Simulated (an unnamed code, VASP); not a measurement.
# B4N3 in VASP and in the unnamed code

File INCAR:

```
ALGO     = Normal         # electronic algorithm
EDIFF    = 1E-7           # SCF threshold, eV
EDIFFG   = -0.08          # ionic threshold
ENCUT    = 600            # plane-wave cutoff, eV
GGA      = PE             # functional
GGA_COMPAT= False        
IBRION   = 2              # ionic algorithm
ISIF     = 3              # what is computed and relaxed
ISMEAR   = 0              # smearing method
LASPH    = True           # aspherical terms in the spheres
LCHARG   = False          # write CHGCAR
LREAL    = False          # projectors in reciprocal space
LWAVE    = False          # write WAVECAR
NELM     = 120            # most SCF steps
NELMIN   = 4            
NSW      = 36             # ionic steps
PREC     = Accurate       # precision mode
SIGMA    = 0.2            # smearing width, eV
```

Contents of KPOINTS:

```
k-points
0
Gamma
  5 5 3
```

Contents of POSCAR:

```
B4N3
1.0
    4.0421213700      0.0000000000      0.0000000000
   -2.0210606900      3.5005798000      0.0000000000
    0.0000000000      0.0000000000      5.0323833300
B N
4 3
Direct
    0.4960686800      0.0000000000      0.5000000000
    0.0000000000      0.4960686800      0.5000000000
    0.5039313200      0.5039313200      0.5000000000
    0.0000000000      0.0000000000      0.5000000000
    0.3333333300      0.6666666700      0.5000000000
    0.6666666700      0.3333333300      0.5000000000
    0.0000000000      0.0000000000      0.0000000000
```

Input for the unnamed code:

```yaml
crystal:
  lattice:
    - [4.04212137, 0.0, 0.0]
    - [-2.02106069, 3.5005798, 0.0]
    - [0.0, 0.0, 5.03238333]
  atoms:
    - { symbol: B, position: [0.49606868, 0.0, 0.5] }
    - { symbol: B, position: [0.0, 0.49606868, 0.5] }
    - { symbol: B, position: [0.50393132, 0.50393132, 0.5] }
    - { symbol: B, position: [0.0, 0.0, 0.5] }
    - { symbol: "N", position: [0.33333333, 0.66666667, 0.5] }
    - { symbol: "N", position: [0.66666667, 0.33333333, 0.5] }
    - { symbol: "N", position: [0.0, 0.0, 0.0] }
basis:
  ecutwfc: 420
kpoints:
  mp_grid: { grid: [5, 5, 3] }
hamiltonian:
  xc: pbe
scf:
  occupations: { method: gaussian, width: 0.2 }
  lower_state_search: "off"
output:
  forces: true
  stress: true
  eigenvalues: true
relax:
  adjacent_minimum: "off"
  f_tol: 0.08
  max_steps: 16
  cell: { stress_tol: 0.8 }
```

Alike in both runs: task relaxation of cell and atoms; functional PBE; k mesh 5 × 5 × 3; occupations gaussian, width 0.2 eV; no spin polarisation.

|  | VASP | unnamed code |
| --- | --- | --- |
| version | VASP 6.6.1 | unnamed code |
| potentials or method | VASP PAW PBE potentials, release 64 (B, N), cutoff 600 eV | scalar-relativistic, plane waves, PAW |
| valence electrons in the cell | 27 | 27 |

|  | VASP | unnamed code | unnamed code less VASP |
| --- | --- | --- | --- |
| gap on the k mesh at the Fermi level, each at its own relaxed structure (eV) | none | none | - |
| relaxed volume (Å³/atom) | 8.16 | 8.16 | 0.000 |
| relaxed length of the cell vector where the two differ most in proportion (Å) | 3.099 | 3.095 | -0.0035 |

A gap of «none» marks a metal or a gap that the smearing closes.

The k mesh is coarse, so the values compare programs but aren't converged. Noted on VASP's run: the volume moved by over 15 %.

Cost of the runs:

|  | VASP | unnamed code |
| --- | --- | --- |
| wall time | not given | 63 s |
| run on | 1 core | 1 thread |
| processor | Intel Xeon 6975P-C (Granite Rapids) | Intel Xeon at 2.5 GHz (Skylake/Cascade Lake) |
| launch command | `mpirun -np 1 vasp_std > vasp.out` | `dft run input.yaml --threads 1 --pin off --max-ram 2560MiB --backend cpu --events-out ev --progress --plain --runs-dir out` |

Each time is that of a single run on a host shared with other jobs, which can slow it. The unnamed code's time covers its whole relaxation, of 16 steps. The unnamed code was a development build.
